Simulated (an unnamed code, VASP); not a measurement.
**Al2O3 in VASP and in the unnamed code**

```
Al O
1.0
     1.45510    0.84010    6.23540
    -1.45510    0.84010    6.23540
     0.00000   -1.68020    6.23540
Al O
2 3
Direct
  0.80707 0.80707 0.80707
  0.30672 0.30672 0.30672
  0.97179 0.97179 0.97179
  0.41789 0.41789 0.41789
  0.19354 0.19354 0.19354
```

Alike in both runs: task single point; functional PBEsol; k mesh 9 × 9 × 9; occupations gaussian, width 0.05 eV; no spin polarisation.

```csv
,VASP,unnamed code
version,VASP 6.6.1,unnamed code
potentials or method,"VASP PAW PBE potentials, release 64 (Al, O), cutoff 600 eV","scalar-relativistic, plane waves, PAW"
valence electrons in the cell,24,24
```

```tsv
	VASP	unnamed code	unnamed code less VASP
gap on the k mesh at the Fermi level (eV)	4.31	4.29	-0.019
least direct gap on the mesh (eV)	4.31	4.29	-0.019
pressure (GPa)	4.4	4.3	-0.12
traceless stress, the component that is largest in VASP (GPa)	-27.93	-27.51	+0.421
rms of the force components (eV/Å)	0.109	0.109	+0.0003
```

VASP's potentials were made for PBE, not for PBEsol, and the unnamed code warns of the same on its side. Atom by atom the forces differ by 0.002 eV/Å (rms over components).

Run times:

- unnamed code: 3.7 s of wall time on 1 thread of an Intel Xeon 6975P-C (Granite Rapids), started by `dft run input.yaml --threads 1 --pin off --max-ram 2048MiB --backend cpu --events-out ev --progress --plain --runs-dir out`.

Each run was timed once on a shared host, so it is rough. A run may also have computed things that aren't shown. The unnamed code was a development build.
